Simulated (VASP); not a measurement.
BO, a slab with vacuum:

```
CELL_PARAMETERS angstrom
2.43149 0.00000 0.00000
-1.21574 2.10573 0.00000
0.00000 0.00000 29.46832
ATOMIC_POSITIONS crystal
B 0.33333 0.66667 0.40328
B 0.33333 0.66667 0.34328
O 0.66667 0.33333 0.42251
O 0.66667 0.33333 0.32405
```

Base run:

- Program: VASP 6.6.1
- Functional: r2SCAN
- Potentials or basis: VASP PAW PBE potentials, release 64 (B, O)
- Cutoff: 580 eV
- k mesh: 12 × 12 × 1
- Occupations: gaussian, width 0.01 eV
- Spin: no spin polarisation

Its results: band gap on the k mesh 5.36 eV (least direct gap 6.64 eV); largest force 0.009 eV/Å.

Task: The run is repeated on the same cell with these changes: functional from r2SCAN to PBE; cutoff from 580 eV to 520 eV; further incar settings from ALGO = Normal; EDIFF = 1e-06; NBANDS = 17 to ALGO = Normal; EDIFF = 1e-06; NBANDS = 17; NELMDL = -8. What comes out?

Result: Band gap on the k mesh 4.81 eV (least direct gap 5.97 eV); largest force 0.296 eV/Å.

Caveats: the PAW data sets were made with another functional, which shifts forces and pressure a little (at least some runs).

A k mesh can miss the band edges.

Wall-clock times with 4 atoms in the input: PBE single point, 85 s; r2SCAN single point, 7.6 min. They ran on one MPI rank of Intel Xeon 8481C. Launch command: `mpirun -np 1 vasp_std > vasp.out`. Each time covers all that its run computed. The hosts were shared, so the times are rough.
